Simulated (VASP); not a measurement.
# Al3N4 in VASP: a series of runs, part 2 of 2

VASP 6.6.1. Earlier steps stand in the parts before.

## Step 3: Single point, LDA

INCAR reads:

```
SYSTEM = Al3N4
ALGO = Normal ; EDIFF = 1E-6
ENCUT = 1000 ; GGA = CA
GGA_COMPAT = .FALSE. ; ISIF = 2
ISMEAR = -1 ; LASPH = .TRUE.
LCHARG = .FALSE. ; LREAL = .FALSE.
LWAVE = .FALSE. ; NBANDS = 42
NELM = 120 ; NELMDL = -8
PREC = Accurate ; SIGMA = 0.02
```

KPOINTS reads:

```
k-points
0
G
  2 2 1
  0 0 0
```

POSCAR reads:

```
Al3N4
1.0
    5.3866780000      0.0000000000      0.0000000000
   -2.6933390000      5.2171280000      0.0000000000
    0.0000000000      0.0000000000     17.2778170000
Al N
6 8
Direct
    0.6666632013      0.0000000000      0.0578776821
    0.1986609182      0.5186953435      0.0656738059
    0.1429930149      0.0142415521      0.1430562669
    0.6314851292      0.5096673879      0.1263701311
    0.6673545604     -0.0386419501      0.2121622193
    0.1404217756      0.4837144115      0.2224586590
    0.5351875091      0.6662669576      0.0335459046
    1.0269374710      0.1554878470      0.0564191645
    0.0319950501      0.6658452697      0.1353585352
    0.5125773722      0.1113447859      0.1349765425
    0.5125648944      0.6260340939      0.2186213687
    0.0138204504      0.1303015759      0.2294965851
    1.0814763820      0.6277208456      0.3332886325
    1.0866491541      0.7605908845      0.3784100734
```

Potentials or basis: VASP PAW LDA potentials, release 64 (Al, N_h).

On the command line:

```
$ cat potpaw_LDA.64/Al/POTCAR potpaw_LDA.64/N_h/POTCAR > POTCAR
$ mpirun -np 1 vasp_std > vasp.out
```

OUTCAR:

```text
SYSTEM = Al3N4
   EDIFF = 1E-6
   ENCUT = 1000
   GGA = CA
   ISIF = 2
   ISMEAR = -1
   LASPH = .TRUE.
   LREAL = .FALSE.
   NELM = 120
   NELMDL = -8
   PREC = Accurate

 ion  position               nearest neighbor table
   1  0.667  0.000  0.058-   8 1.72   7 1.80  10 1.84   5 2.68   2 2.80   3 2.93   4 3.04   2 3.08
                             3 3.22   4 3.30
   2  0.199  0.519  0.066-   7 1.70   8 1.90   9 1.93   4 2.58   6 2.72   1 2.80   1 3.08   3 3.14
[... 402 lines left out ...]
  energy-cutoff  :     1000.00
  volume of cell :      485.56
      direct lattice vectors                 reciprocal lattice vectors
     5.386678000  0.000000000  0.000000000     0.185643174  0.095838170  0.000000000
    -2.693339000  5.217128000  0.000000000     0.000000000  0.191676340  0.000000000
     0.000000000  0.000000000 17.277817000     0.000000000  0.000000000  0.057877682

 POSITION                                       TOTAL-FORCE (eV/Angst)
 -----------------------------------------------------------------------------------
      3.59110      0.00000      1.00000        -0.101221     -0.653922     -0.409779
     -0.32690      2.70610      1.13470        -2.688618     -2.441405     -0.103905
      0.73190      0.07430      2.47170        -0.571696      0.402147     -0.871510
      2.02890      2.65900      2.18340         1.384199      0.016176      0.376328
      1.00556      5.01553      3.66570        -2.167857      0.118307     -0.923543
     -0.54640      2.52360      3.84360         0.096890     -1.027181     -0.852205
      1.08840      3.47600      0.57960         1.359567      0.283410      1.080901
     -0.27368      0.81120      0.97480         1.422636      2.271530      1.059726
     -1.62100      3.47380      2.33870        -0.247599     -2.532949      0.760331
      2.46120      0.58090      2.33210         0.444885      2.157373      0.639370
      1.07490      3.26610      3.77730         0.032862     -0.675222     -0.791268
     -0.27650      0.67980      3.96520         1.128983      2.137465      0.531386
     -1.25178      3.27490      5.75850         0.065470     -0.328355     -0.946514
     -1.58178      3.96810      6.53810        -0.158500      0.272629      0.450681
 -----------------------------------------------------------------------------------
    total drift:                                0.000113     -0.000506     -0.000010

  FREE ENERGIE OF THE ION-ELECTRON SYSTEM (eV)
  ---------------------------------------------------
  free  energy   TOTEN  =      -104.4374685248 eV

  energy  without entropy=     -104.4374685247  energy(sigma->0) =     -104.43746852
```

stdout:

```text
POSCAR found type information on POSCAR AlN
 POSCAR found :  2 types and      14 ions
 scaLAPACK will be used
 LDA part: xc-table for (Slater(with rela. corr.)+CA(PZ))
 , standard interpolation
 POSCAR, INCAR and KPOINTS ok, starting setup
 FFT: planning ... GRIDC
 FFT: planning ... GRID_SOFT
 FFT: planning ... GRID
 WAVECAR not read
 entering main loop
```

Wall time 7.4 min (1 thread of Intel Xeon 6975P-C (Granite Rapids), shared host); peak memory 0.84 GiB.

What came out:

```yaml
Free_energy: -104.4375 eV
Largest_force: 3.633 eV/Å
Band_gap_on_the_k_mesh: 0.92 eV (least direct gap 0.97 eV)
```

Forces in eV/Å, atoms in the order of the input:
```
Al  -0.101 -0.654 -0.410
Al  -2.689 -2.441 -0.104
Al  -0.572  0.402 -0.872
Al   1.384  0.016  0.376
Al  -2.168  0.118 -0.924
Al   0.097 -1.027 -0.852
N    1.360  0.283  1.081
N    1.423  2.272  1.060
N   -0.248 -2.533  0.760
N    0.445  2.157  0.639
N    0.033 -0.675 -0.791
N    1.129  2.137  0.531
N    0.065 -0.328 -0.947
N   -0.159  0.273  0.451
```

Caveat: the k points lie up to 0.66 Å⁻¹ apart; there is no dipole correction, which matters where the two faces differ.

## Step 4: Single point, LDA

INCAR reads:

```
ALGO = Normal
EDIFF = 1E-6
ENCUT = 1000
GGA = CA
GGA_COMPAT = False
ISIF = 2
ISMEAR = -1
LASPH = True
LCHARG = False
LREAL = False
LWAVE = False
NBANDS = 42
NELM = 120
NELMDL = -8
PREC = Accurate
SIGMA = 0.02
```

KPOINTS reads:

```
k-points
0
Gamma
  2 2 1
```

POSCAR reads:

```
Al3N4
1.0
    5.3866780000      0.0000000000      0.0000000000
   -2.6933390000      5.2171280000      0.0000000000
    0.0000000000      0.0000000000     17.2778170000
Al N
6 8
Direct
    0.6666632013      0.0000000000      0.0578776821
    0.1623147832      0.4964608881      0.0576866858
    0.0943964576     -0.0214294148      0.1395141527
    0.6163101098      0.4926465289      0.1371411678
    0.5763959222     -0.0700768699      0.2167056174
    0.1018858612      0.4273232322      0.2213068931
    0.5156592910      0.6581015455      0.0476449079
    1.0293066023      0.1562162170      0.0646435832
    0.0252754389      0.6305001526      0.1380498474
    0.4984178029      0.1234587306      0.1373032253
    0.4692880176      0.5809901540      0.2218740944
   -0.0672344764      0.0675850775      0.2295718261
    1.0804079795      0.6323785807      0.3308751331
    0.9479839340      0.5400672554      0.3802853103
```

On the command line:

```
$ cat potpaw_LDA.64/Al/POTCAR potpaw_LDA.64/N_h/POTCAR > POTCAR
$ mpirun -np 1 vasp_std > vasp.out
```

Wall time 8.3 min (1 thread of Intel Xeon Platinum 8488C (Sapphire Rapids), shared host); peak memory 0.83 GiB.

Results (log left out):

| Item | Value |
| --- | --- |
| Free energy | -104.3654 eV |
| Largest force | 2.714 eV/Å |
| Band gap on the k mesh | 0.88 eV |

Forces in eV/Å, atoms in the order of the input:
```
Al  -1.144 -0.985  1.325
Al  -1.018 -0.958  1.615
Al   1.530  0.403  1.247
Al   0.577 -0.419 -0.332
Al  -0.019 -1.025 -1.378
Al   0.021 -1.087 -1.425
N    1.878  1.110  0.067
N   -0.333  1.152 -1.471
N   -1.843 -0.975  0.238
N   -0.469 -0.121 -0.014
N   -0.212  0.738 -0.046
N    1.427  2.306  0.104
N    0.589  0.701 -1.985
N   -0.984 -0.840  2.056
```

Levels at points of the mesh, in eV from the valence-band top:
| k point | band 27 | band 28 | band 29 | band 30 | band 31 | band 32 |
| --- | --- | --- | --- | --- | --- | --- |
| (0.00, 0.00, 0.00) | -0.67 | -0.39 | -0.06 | 0.93 | 1.07 | 1.76 |
| (0.50, 0.00, 0.00) | -1.17 | -0.36 | -0.17 | 1.09 | 1.79 | 2.06 |
| (0.50, 0.50, 0.00) | -0.68 | -0.38 | 0.00 | 0.88 | 1.78 | 1.83 |
| (0.00, 0.50, 0.00) | -0.77 | -0.45 | -0.30 | 1.04 | 1.75 | 2.06 |

Caveat: the k points lie up to 0.66 Å⁻¹ apart; there is no dipole correction, which matters where the two faces differ.

## Step 5: Summary

| cell | gap on the mesh (eV) | largest force (eV/Å) |
| --- | --- | --- |
| as given, atomic positions A | 0.91 | 5.52 |
| as given, atomic positions B | 0.92 | 3.63 |
| as given, atomic positions C | 0.88 | 2.71 |

Alike in all rows: task single point; level LDA; potentials or basis VASP PAW LDA potentials, release 64 (Al, N_h); no spin polarisation; k mesh 2 × 2 × 1; cutoff (eV) 1000; smearing fermi-dirac 0.02 eV.

Caveats: all runs use coarse meshes; there is no dipole correction, which matters where the two faces differ.

Absolute energies hang on the potentials; compare differences alone.
